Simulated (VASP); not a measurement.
Set up this calculation in VASP 6.6.1, as the native input.

- Task: single point
- Functional: PBE
- Dispersion: D3(BJ)
- Potentials or basis: VASP PAW PBE potentials, release 64 (Cl, Sc_sv, H)
- Cutoff: 400 eV
- k mesh: 12 × 12 × 1
- Occupations: gaussian, width 0.05 eV
- Spin: no spin polarisation
- Dipole correction: yes
- Further INCAR settings: ALGO = Normal; EDIFF = 1e-06; NBANDS = 28; NELMDL = -8

The structure of ScHCl lies in POSCAR:

```
ScHCl
1.0
    3.4952533700      0.0000000000      0.0000000000
   -1.7476266800      3.0269782100      0.0000000000
    0.0000000000      0.0000000000     23.7437987343
Cl Sc H
2 2 2
Direct
    0.0000000000      0.0000000000      0.3790463397
    0.0000000000      0.0000000000      0.6209536603
    0.6666666700      0.3333333300      0.4471626099
    0.3333333300      0.6666666700      0.5528373901
    0.3333333300      0.6666666700      0.4685398699
    0.6666666700      0.3333333300      0.5314601301
```

The input as run:

INCAR

```
ALGO     = Normal         # electronic algorithm
DIPOL    = 0.5 0.5 0.500
EDIFF    = 1E-6           # SCF threshold, eV
ENCUT    = 400            # plane-wave cutoff, eV
GGA      = PE             # functional
GGA_COMPAT= False        
IDIPOL   = 3            
ISIF     = 2              # what is computed and relaxed
ISMEAR   = 0              # smearing method
IVDW     = 12             # dispersion correction
LASPH    = True           # aspherical terms in the spheres
LCHARG   = True           # write CHGCAR
LDIPOL   = True         
LELF     = True           # ELF
LREAL    = False          # projectors in reciprocal space
LVACPOTAV= True         
LVHAR    = True         
LWAVE    = False          # write WAVECAR
NBANDS   = 28             # bands
NELM     = 120            # most SCF steps
NELMDL   = -8           
PREC     = Accurate       # precision mode
SIGMA    = 0.05           # smearing width, eV
```

KPOINTS

```
k-points
0
Gamma
  12 12 1
```

Potentials or basis: VASP PAW PBE potentials, release 64 (Cl, Sc_sv, H).

Launch:

```bash
$ cat potpaw_PBE.64/Cl/POTCAR potpaw_PBE.64/Sc_sv/POTCAR potpaw_PBE.64/H/POTCAR > POTCAR
$ mpirun -np 1 vasp_std > vasp.out
```

Results of the run:

The largest force is 0.068 eV/Å and the band gap on the k mesh is zero (bands 19 and 20 overlap by 0.36 eV). The dispersion energy per atom is -0.200 eV.

Run time: 2.6 min on 1 thread of Intel(R) Xeon(R) Processor (Emerald Rapids) (shared host), peak memory 0.34 GiB.
